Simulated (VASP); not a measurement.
Set up this calculation in VASP 6.6.1, as the native input.

```
Task                   : single point
Functional             : revPBE
Potentials or basis    : VASP PAW PBE potentials, release 64 (Ag, B)
Cutoff                 : 520 eV
k mesh                 : 10 × 10 × 8
Occupations            : gaussian, width 0.05 eV
Spin                   : no spin polarisation
Dipole correction      : no
Further INCAR settings : ALGO = Normal; EDIFF = 1e-06; NBANDS = 16
```

The structure of AgB2 lies in POSCAR:

```
AgB2
1.0
    3.0354144041      0.0000000000      0.0000000000
   -1.5177072020      2.6287459849      0.0000000000
    0.0000000000      0.0000000000      4.1246941870
Ag B
1 2
Direct
    0.0000000000      0.0000000000      0.0000000000
    0.3333333333      0.6666666667      0.5000000000
    0.6666666667      0.3333333333      0.5000000000
```

One way to write it, as run:

INCAR

```
  PREC = Accurate
  ENCUT = 520
  EDIFF = 1E-6
  ISMEAR = 0
  SIGMA = 0.05
  LREAL = F
  LASPH = T
  NELM = 100
  ALGO = Normal
  ISIF = 2
  LWAVE = F
  LCHARG = F
  GGA = RE
  NBANDS = 16
```

KPOINTS

```
regular mesh
0
Gamma
  10 10 8
```

Potentials or basis: VASP PAW PBE potentials, release 64 (Ag, B).

Command:

```bash
$ cat potpaw_PBE.64/Ag/POTCAR potpaw_PBE.64/B/POTCAR > POTCAR
$ mpirun -np 1 vasp_std > vasp.out
```

It gave:

| Property | Result |
| --- | --- |
| Pressure | -0.4 GPa |
| Band gap on the k mesh | zero (an odd number of electrons rules out a gap without spin polarisation) |

Caveat: the PAW data sets were made with another functional, which shifts forces and pressure a little; an odd number of electrons without spin polarisation forces a metal; a magnetic or distorted state may lie lower.

Run time: 11 s on 1 thread of Intel Xeon 8481C, on a shared host, peak memory 0.17 GiB.
